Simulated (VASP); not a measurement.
ZnSiP2: dielectric tensor with PBE

The system is ZnSiP2.

```
Zn P Si
1.0
    -2.68850    2.68850    5.23384
     2.68850   -2.68850    5.23384
     2.68850    2.68850   -5.23384
Zn P Si
2 4 2
Direct
  0.00000 0.00000 0.00000
  0.75000 0.25000 0.50000
  0.37500 0.39183 0.51683
  0.14183 0.62500 0.01683
  0.87500 0.85817 0.48317
  0.60817 0.12500 0.98317
  0.50000 0.50000 0.00000
  0.25000 0.75000 0.50000
```

- Program: VASP 6.6.1
- Task: dielectric tensor
- Functional: PBE
- Potentials or basis: VASP PAW PBE potentials, release 64 (Zn, P, Si)
- Cutoff: 400 eV
- k mesh: 6 × 6 × 6
- Occupations: gaussian, width 0.01 eV
- Spin: no spin polarisation
- Dipole correction: no
- Further INCAR settings: ALGO = Normal; EDIFF = 1e-08

```yaml
Band_gap_on_the_k_mesh: 1.32 eV
Electronic_dielectric_tensor_diagonal: 10.48, 10.48, 10.62
Born_charges_mean_of_the_diagonal: Zn +1.65; P -1.91; Si +2.16 e
```

Levels at points of the mesh, in eV from the valence-band top:
| k point | band 22 | band 23 | band 24 | band 25 | band 26 | band 27 | band 28 | band 29 | band 30 | band 31 |
| --- | --- | --- | --- | --- | --- | --- | --- | --- | --- | --- |
| (0.00, 0.00, 0.00) | -2.35 | -2.35 | -0.13 | -0.13 | 0.00 | 1.32 | 1.90 | 2.62 | 3.31 | 3.31 |
| (0.50, 0.00, 0.00) | -2.73 | -2.17 | -1.75 | -1.45 | -0.79 | 2.75 | 2.88 | 2.98 | 4.22 | 4.32 |
| (0.50, 0.50, 0.00) | -1.83 | -1.04 | -1.04 | -0.55 | -0.55 | 1.99 | 1.99 | 3.16 | 3.16 | 3.90 |
| (0.50, 0.50, 0.50) | -2.18 | -1.89 | -1.89 | -1.12 | -1.12 | 1.53 | 1.53 | 1.71 | 1.71 | 2.57 |

Electronic dielectric tensor:
```
10.48  0.00  0.00
 0.00 10.48  0.00
 0.00  0.00 10.62
```

Born effective charge tensors (e):
atom 1, Zn
```
 1.74  0.03  0.00
-0.03  1.74  0.00
 0.00  0.00  1.46
```
atom 2, Zn
```
 1.74 -0.03  0.00
 0.03  1.74  0.00
 0.00  0.00  1.46
```
atom 3, P
```
-1.85  0.00  0.00
 0.00 -1.97  0.21
 0.00  0.12 -1.90
```
atom 4, P
```
-1.97  0.00  0.21
 0.00 -1.85  0.00
 0.12  0.00 -1.90
```
atom 5, P
```
-1.85  0.00  0.00
 0.00 -1.97 -0.21
 0.00 -0.12 -1.90
```
atom 6, P
```
-1.97  0.00 -0.21
 0.00 -1.85  0.00
-0.12  0.00 -1.90
```
atom 7, Si
```
 2.08 -0.11  0.00
 0.11  2.08  0.00
 0.00  0.00  2.33
```
atom 8, Si
```
 2.08  0.11  0.00
-0.11  2.08  0.00
 0.00  0.00  2.33
```

Run time: 30 min on 1 thread of Intel(R) Xeon(R) Platinum 8275CL CPU @ 3.00GHz (Skylake/Cascade Lake) (shared host), peak memory 0.65 GiB.

A k mesh can miss the band edges.
